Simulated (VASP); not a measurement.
# WSe2 in VASP: single point with PBEsol+D3(BJ)

Aim: the single point of WSe2 with PBEsol+D3(BJ).

All numbers are computed with VASP 6.6.1; they aren't measurements. Logs are shortened: lines on timing, memory, paths and dates and some standing lists are left out, and cuts for length are marked.

### 1 The cell of the first run

The cell holds a slab with vacuum, 3 atoms: a = 3.240 Å, b = 3.240 Å, c = 24.760 Å, α = 90.00°, β = 90.00°, γ = 120.00°.

### 2 Single point, PBEsol+D3(BJ)

The input, INCAR:

```
SYSTEM = WSe2
PREC = Accurate ; ENCUT = 400
EDIFF = 1E-6 ; ISMEAR = 0
SIGMA = 0.04 ; LREAL = .FALSE.
LASPH = .TRUE. ; NELM = 120
ALGO = Normal ; ISIF = 2
LWAVE = .FALSE. ; LCHARG = .FALSE.
LDIPOL = .TRUE. ; IDIPOL = 3
DIPOL = 0.5 0.5 0.379 ; GGA = PS
IVDW = 12 ; NBANDS = 20
GGA_COMPAT = .FALSE. ; NELMDL = -8
```

The input, KPOINTS:

```
Automatic mesh
0
G
  12 12 1
  0 0 0
```

The input, POSCAR:

```
WSe2
1.0
    3.2404418038      0.0000000000      0.0000000000
   -1.6202209019      2.8063049216      0.0000000000
    0.0000000000      0.0000000000     24.7600000000
Se W
2 1
Direct
    0.6666666667      0.3333333333      0.3112691937
    0.6666666667      0.3333333333      0.4467868538
    0.3333333333      0.6666666667      0.3791519668
```

Potentials or basis: VASP PAW PBE potentials, release 64 (Se, W_sv).

Launch:

```sh
cat potpaw_PBE.64/Se/POTCAR potpaw_PBE.64/W_sv/POTCAR > POTCAR
mpirun -np 1 vasp_std > vasp.out
```

OUTCAR:

```text
SYSTEM = WSe2
   PREC = Accurate
   ENCUT = 400
   EDIFF = 1E-6
   ISMEAR = 0
   LREAL = .FALSE.
   LASPH = .TRUE.
   NELM = 120
   ISIF = 2
   GGA = PS
   IVDW = 12
   NELMDL = -8
 IVDW          = 12

 ion  position               nearest neighbor table
   1  0.667  0.333  0.311-   3 2.51   3 2.51   3 2.51
   2  0.667  0.333  0.447-   3 2.51   3 2.51   3 2.51
   3  0.333  0.667  0.379-   2 2.51   2 2.51   2 2.51   1 2.51   1 2.51   1 2.51

  LATTYP: Found a hexagonal cell.
 ALAT       =     3.2404418038
 C/A-ratio  =     7.6409333971

  Lattice vectors:

 A1 = (   3.2404418038,   0.0000000000,   0.0000000000)
 A2 = (  -1.6202209019,   2.8063049216,   0.0000000000)
 A3 = (   0.0000000000,   0.0000000000,  24.7600000000)

Analysis of symmetry for initial positions (statically):
=====================================================================
 Subroutine PRICEL returns:
 Original cell was already a primitive cell.

 Routine SETGRP: Setting up the symmetry group for a
 hexagonal supercell.

 Subroutine GETGRP returns: Found  6 space group operations
 (whereof  6 operations were pure point group operations)
 out of a pool of 24 trial point group operations.

The static configuration has the point symmetry C_3v.

Analysis of symmetry for dynamics (positions and initial velocities):
=====================================================================
 Subroutine PRICEL returns:
 Original cell was already a primitive cell.

 Routine SETGRP: Setting up the symmetry group for a
 hexagonal supercell.

 Subroutine GETGRP returns: Found  6 space group operations
 (whereof  6 operations were pure point group operations)
 out of a pool of 24 trial point group operations.

The dynamic configuration has the point symmetry C_3v.

 Subroutine INISYM returns: Found  6 space group operations
 (whereof  6 operations are pure point group operations),
 and found     1 'primitive' translations

----------------------------------------------------------------------------------------

                                     Primitive cell

  volume of cell :     225.1592

  direct lattice vectors                    reciprocal lattice vectors
     3.240441804  0.000000000  0.000000000     0.308599895  0.178170232  0.000000000
    -1.620220902  2.806304922  0.000000000     0.000000000  0.356340465  0.000000000
     0.000000000  0.000000000 24.760000000     0.000000000  0.000000000  0.040387722

  length of vectors
     3.240441804  3.240441804 24.760000000     0.356340465  0.356340465  0.040387722

  position of ions in fractional coordinates (direct lattice)
     0.666666667  0.333333333  0.311269194
     0.666666667  0.333333333  0.446786854
     0.333333333  0.666666667  0.379151967

  ion indices of the primitive-cell ions
   primitive index   ion index
                 1           1
                 2           2
                 3           3

----------------------------------------------------------------------------------------

 KPOINTS: Automatic mesh

Automatic generation of k-mesh.
 Grid dimensions read from file:
 generate k-points for:   12   12    1

 Generating k-lattice:

  Cartesian coordinates                     Fractional coordinates (reciprocal lattice)
     0.025716658  0.014847519  0.000000000     0.083333333  0.000000000  0.000000000
     0.000000000  0.029695039  0.000000000     0.000000000  0.083333333  0.000000000
     0.000000000  0.000000000  0.040387722     0.000000000  0.000000000  1.000000000

  Length of vectors
     0.029695039  0.029695039  0.040387722

  Shift w.r.t. Gamma in fractional coordinates (k-lattice)
     0.000000000  0.000000000  0.000000000

 Subroutine IBZKPT returns following result:
 ===========================================

 Found     19 irreducible k-points:

 Following reciprocal coordinates:
            Coordinates               Weight
  0.000000  0.000000  0.000000      1.000000
  0.083333  0.000000  0.000000      6.000000
  0.166667  0.000000  0.000000      6.000000
  0.250000 -0.000000  0.000000      6.000000
  0.333333  0.000000  0.000000      6.000000
  0.416667  0.000000  0.000000      6.000000
[... 11 lines left out ...]
  0.333333  0.250000  0.000000     12.000000
  0.333333  0.333333  0.000000      2.000000
   k-points           NKPTS =     19   k-points in BZ     NKDIM =     19   number of bands    NBANDS=     20
   number of dos      NEDOS =    301   number of ions     NIONS =      3
   total plane-waves  NPLWV =  93312
   dimension x,y,z NGX =    24 NGY =   24 NGZ =  162
   dimension x,y,z NGXF=    48 NGYF=   48 NGZF=  324
   ions per type =               2   1
   NGX,Y,Z   is equivalent  to a cutoff of  12.31, 12.31, 10.88 a.u.
   NGXF,Y,Z  is equivalent  to a cutoff of  24.63, 24.63, 21.75 a.u.
 SYSTEM =  WSe2
   PREC   = accura    normal or accurate (medium, high low for compatibility)
   ISTART =      0    job   : 0-new  1-cont  2-samecut
   ICHARG =      2    charge: 1-file 2-atom 10-const
   ISPIN  =      1    spin polarized calculation?
   LNONCOLLINEAR =      F non collinear calculations
   LSORBIT =      F    spin-orbit coupling
   LASPH  =      T    aspherical Exc in radial PAW
   ENCUT  =  400.0 eV  29.40 Ry    5.42 a.u.   5.28  5.28 40.38*2*pi/ulx,y,z
   NELM   =    120;   NELMIN=  2; NELMDL= -8     # of ELM steps
   EDIFF  = 0.1E-05   stopping-criterion for ELM
   LREAL  =      F    real-space projection
   EDIFFG = 0.1E-04   stopping-criterion for IOM
   NSW    =      0    number of steps for IOM
   IBRION =     -1    ionic relax: 0-MD 1-quasi-New 2-CG
   NFREE  =      0    steps in history (QN), initial steepest desc. (CG)
   ISIF   =      2    stress and relaxation
   ISYM   =      2    0-nonsym 1-usesym 2-fastsym
   POTIM  = 0.5000    time-step for ionic-motion
   TEBEG  =    0.0;   TEEND  =   0.0 temperature during run
   PSTRESS=    0.0 pullay stress
   NELECT =      26.0000    total number of electrons
   NUPDOWN=      -1.0000    fix difference up-down
   EMIN   =  10.00;   EMAX   =-10.00  energy-range for DOS
   EFERMI =   0.00;   METHOD = LEGACY
   ISMEAR =     0;   SIGMA  =   0.04  broadening in eV -4-tet -1-fermi 0-gaus
   EFERMI_NEDOS =   21; number of points for ismear=-14 and -15
   IALGO  =     38    algorithm
   IMIX   =      4    mixing-type and parameters
     AMIX     =   0.40;   BMIX     =  1.00
     AMIX_MAG =   1.60;   BMIX_MAG =  1.00
  volume/ion in A,a.u.               =      75.05       506.48
  Fermi-wavevector in a.u.,A,eV,Ry     =   0.797204  1.506497  8.646964  0.635534
  Thomas-Fermi vector in A             =   1.903876
   LORBIT       =      0    0 simple, 1 ext, 2 COOP (PROOUT), +10 PAW based schemes
   GGA     = PS    functional components
   LHFCALC =     F    Hartree Fock is set to
   AEXX    =    0.0000 exact exchange contribution
   IVDW    =    12    specifies the selected vdW correction
   LEPSILON=     F    determine dielectric tensor
   LRPA    =     F    only Hartree local field effects (RPA)
 non-spin polarized calculation
 Gauss-broadening in eV      SIGMA  =   0.04
  energy-cutoff  :      400.00
  volume of cell :      225.16
 maximum number of plane-waves:      4136
 NGX is ok and might be reduce to    24
   NGX = 11   NGY = 11   NGZ = 81

 dipolmoment           0.000000      0.000000     -0.000001 electrons x Angstroem

 number of electron      26.0000003 magnetization

 dipolmoment           0.000000      0.000000      0.000292 electrons x Angstroem

 Free energy of the ion-electron system (eV)
  ---------------------------------------------------
  ext. energy  EPLUGINS =         0.00000000
  ---------------------------------------------------
  free energy    TOTEN  =       -23.22352227 eV

  energy without entropy =      -23.22352227  energy(sigma->0) =      -23.22352227

 E-fermi :  -1.9498     XC(G=0):  -3.3073

 val. band max:       -2.1621475936   @ k =   0.3333   0.3333   0.0000
 cond. band min:      -0.5015936393   @ k =   0.1667   0.1667   0.0000
 fundamental gap:      1.6605539544
 Fermi energy:        -1.9497938580

 k-point     1 :       0.0000    0.0000    0.0000
  band No.  band energies     occupation
      1     -76.0648      2.00000
      2     -40.3551      2.00000
      3     -40.1738      2.00000
      4     -40.1738      2.00000
      5     -17.1715      2.00000
      6     -15.8614      2.00000
[... 12 lines left out ...]
     19       2.6509      0.00000
     20       3.0299      0.00000

 k-point     2 :       0.0833    0.0000    0.0000
  band No.  band energies     occupation
      1     -76.0640      2.00000
      2     -40.3515      2.00000
      3     -40.1927      2.00000
      4     -40.1782      2.00000
      5     -17.0589      2.00000
      6     -15.8043      2.00000
[... 12 lines left out ...]
     19       2.7942      0.00000
     20       3.2280      0.00000

 k-point     3 :       0.1667    0.0000    0.0000
  band No.  band energies     occupation
      1     -76.0616      2.00000
      2     -40.3415      2.00000
      3     -40.2440      2.00000
      4     -40.1902      2.00000
      5     -16.7357      2.00000
      6     -15.6407      2.00000
[... 12 lines left out ...]
     19       3.1996      0.00000
     20       3.6542      0.00000

 k-point     4 :       0.2500   -0.0000    0.0000
  band No.  band energies     occupation
      1     -76.0583      2.00000
      2     -40.3279      2.00000
      3     -40.3133      2.00000
      4     -40.2065      2.00000
      5     -16.2469      2.00000
      6     -15.3957      2.00000
[... 314 lines left out ...]
 k-point    18 :       0.3333    0.2500    0.0000
  band No.  band energies     occupation
      1     -76.0506      2.00000
      2     -40.4019      2.00000
      3     -40.3189      2.00000
      4     -40.2957      2.00000
      5     -14.7491      2.00000
      6     -14.6525      2.00000
[... 12 lines left out ...]
     19       5.0750      0.00000
     20       6.3360      0.00000

 k-point    19 :       0.3333    0.3333    0.0000
  band No.  band energies     occupation
      1     -76.0501      2.00000
      2     -40.3802      2.00000
      3     -40.3522      2.00000
      4     -40.2938      2.00000
      5     -14.6491      2.00000
      6     -14.5980      2.00000
[... 12 lines left out ...]
     19       4.4664      0.00000
     20       6.5683      0.00000

------------------------ aborting loop because EDIFF is reached ----------------------------------------

 vacuum level on the upper side and lower side of the slab       (xc-potential included)        -0.008        -0.014

 Edisp (eV)   -0.87655

 E8    (eV) :    -0.6113

  FORCE on cell =-STRESS in cart. coord.  units (eV):
  Direction    XX          YY          ZZ          XY          YZ          ZX
  --------------------------------------------------------------------------------------
  -------------------------------------------------------------------------------------
  Total       0.19877     0.19877     0.36993     0.00000     0.00000     0.00000
  in kB       1.41441     1.41441     2.63233     0.00000     0.00000     0.00000
  external pressure =        1.82 kB  Pullay stress =        0.00 kB

 VOLUME and BASIS-vectors are now :
 -----------------------------------------------------------------------------
  energy-cutoff  :      400.00
  volume of cell :      225.16
      direct lattice vectors                 reciprocal lattice vectors
     3.240441804  0.000000000  0.000000000     0.308599895  0.178170232  0.000000000
    -1.620220902  2.806304922  0.000000000     0.000000000  0.356340465  0.000000000
     0.000000000  0.000000000 24.760000000     0.000000000  0.000000000  0.040387722

 POSITION                                       TOTAL-FORCE (eV/Angst)
 -----------------------------------------------------------------------------------
      1.62022      0.93543      7.70703         0.000000      0.000000     -0.072324
      1.62022      0.93543     11.06244        -0.000000     -0.000000      0.166998
     -0.00000      1.87087      9.38780        -0.000000      0.000000     -0.094674
 -----------------------------------------------------------------------------------
    total drift:                                0.000000     -0.000000     -0.000352

  FREE ENERGIE OF THE ION-ELECTRON SYSTEM (eV)
  ---------------------------------------------------
  free  energy   TOTEN  =       -24.1000770024 eV

  energy  without entropy=      -24.1000770024  energy(sigma->0) =      -24.10007700

 vacuum level on the upper side and lower side of the slab         2.943         2.937
```

It took 2.2 min on 1 thread of Intel Xeon 8481C, shared host; peak memory 0.31 GiB.

Results:

```yaml
Free_energy: -24.1001 eV
Largest_force: 0.167 eV/Å
Band_gap_on_the_k_mesh: 1.66 eV (least direct gap 1.80 eV)
Dispersion_energy_per_atom: -0.292 eV
```

Forces on the atoms (eV/Å):
```
Se   0.000  0.000 -0.072
Se   0.000  0.000  0.167
W    0.000  0.000 -0.095
```

Levels at points of the mesh, in eV from the valence-band top:
| k point | band 10 | band 11 | band 12 | band 13 | band 14 | band 15 | band 16 | band 17 |
| --- | --- | --- | --- | --- | --- | --- | --- | --- |
| (0.00, 0.00, 0.00) | -2.31 | -1.11 | -1.11 | -0.51 | 3.15 | 3.15 | 3.34 | 3.34 |
| (0.50, 0.00, 0.00) | -3.00 | -2.25 | -1.05 | -0.77 | 2.65 | 2.92 | 3.79 | 4.55 |

Caveat: the PAW data sets were made with another functional, which shifts forces and pressure a little; spin-orbit coupling is left out, which moves the levels of the heavy elements.
